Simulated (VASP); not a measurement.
A run of VASP 6.6.1 is set up as follows.

The input INCAR:

```
SYSTEM = Tm3BF
PREC     = Accurate       ! precision mode
ENCUT    = 600            ! plane-wave cutoff, eV
EDIFF    = 1E-6           ! SCF threshold, eV
ISMEAR   = 0              ! smearing method
SIGMA    = 0.1            ! smearing width, eV
LREAL    = .False.        ! projectors in reciprocal space
LASPH    = .True.         ! aspherical terms in the spheres
NELM     = 200            ! most SCF steps
ALGO     = Normal         ! electronic algorithm
ISIF     = 2              ! what is computed and relaxed
LWAVE    = .False.        ! write WAVECAR
LCHARG   = .False.        ! write CHGCAR
GGA      = PE             ! functional
NBANDS   = 26             ! bands
GGA_COMPAT= .False.      
LMAXMIX  = 6              ! l up to which the mixer works
```

KPOINTS

```
regular mesh
0
Gamma
  4 4 4
  0 0 0
```

File POSCAR:

```
Tm3BF
1.0
    4.3739396900      0.0000000000      0.0000000000
    0.0000000000      4.3739396900      0.0000000000
    0.0000000000      0.0000000000      4.3675217300
Tm B F
3 1 1
Direct
    0.5000000000      0.0000000000      0.4853650000
    0.5000000000      0.5000000000      0.9850419800
    0.0000000000      0.5000000000      0.4853650000
    0.5000000000      0.5000000000      0.4850699900
    0.0000000000      0.0000000000      0.9967579800
```

Potentials or basis: VASP PAW PBE potentials, release 64 (Tm_3, B, F), 4f in core.

Command:

```bash
$ cat potpaw_PBE.64/Tm_3/POTCAR potpaw_PBE.64/B/POTCAR potpaw_PBE.64/F/POTCAR > POTCAR
$ mpirun -np 1 vasp_std > vasp.out
```

Q: What does it give for the band gap on the k mesh?

A: Zero (an odd number of electrons rules out a gap without spin polarisation).

Q: Predict the largest force.

A: 0.147 eV/Å.

Q: Estimate the pressure.

A: 38.1 GPa.

Forces on the atoms (eV/Å):
```
Tm   0.000  0.000 -0.079
Tm   0.000  0.000  0.038
Tm   0.000  0.000 -0.079
B    0.000  0.000 -0.026
F    0.000  0.000  0.147
```

Caveat: the cell stands under pressure; spin-orbit coupling is left out, which moves the levels of the heavy elements; the 4f electrons are frozen in the core, so they carry no moment and show no levels; an odd number of electrons without spin polarisation forces a metal; a magnetic or distorted state may lie lower; the run has no spin polarisation. Spin polarisation is off, so any magnetic state and its effect on volume and gap are missing.

The PBE single point behind this (5 atoms in its input) took 22 s (wall time) on one MPI rank of Intel Xeon 6975P-C (Granite Rapids). The host was shared with other jobs, which can slow a run.
